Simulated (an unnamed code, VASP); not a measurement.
**Al3Pd in VASP and in the unnamed code**

```
Al Pd
1.0
     2.63759   -3.16965    0.00000
     2.63759    3.16965    0.00000
     0.00000    0.00000    8.01239
Al Pd
6 2
Direct
  0.42554 0.05888 0.23803
  0.57446 0.94112 0.73803
  0.94112 0.57446 0.23803
  0.05888 0.42554 0.73803
  0.46378 0.53622 0.99961
  0.53622 0.46378 0.49961
  0.89225 0.10775 0.02417
  0.10775 0.89225 0.52417
```

Change from the starting cell: the structure that the rattled cell fell into.

Alike in both runs: functional PBE; k mesh 10 × 10 × 6; occupations gaussian, width 0.1 eV; no spin polarisation.

The unnamed code relaxed the structure, and its values are those at the end. VASP's run is a single point on that final structure, the one shown.

|  | VASP | unnamed code |
| --- | --- | --- |
| version | VASP 6.6.1 | unnamed code |
| potentials or method | VASP PAW PBE potentials, release 64 (Al, Pd) | scalar-relativistic, plane waves, PAW |
| plane-wave cutoff (eV) | 520 | 420 |
| valence electrons in the cell | 38 | 54 |

```tsv
	VASP	unnamed code	unnamed code less VASP
gap on the k mesh at the Fermi level (eV)	none	none	-
pressure (GPa)	0.0	0.0	0.00
```

A gap of «none» marks a metal or a gap that the smearing closes. VASP's potentials hold 38 valence electrons a cell and the unnamed code's 54, so a difference there can come from the potentials and not from the codes.

Cost of the runs:

- unnamed code: 6.4 min of wall time on 1 thread of an Arm Neoverse V2, started by `dft run input.yaml --threads 1 --pin off --max-ram 2560MiB --backend cpu --events-out ev --progress --plain --runs-dir out`.

Each run was timed once on a shared host, so it is rough. The unnamed code's time covers its whole relaxation, of 8 steps. The unnamed code was a development build. These times show the scale of the cost.
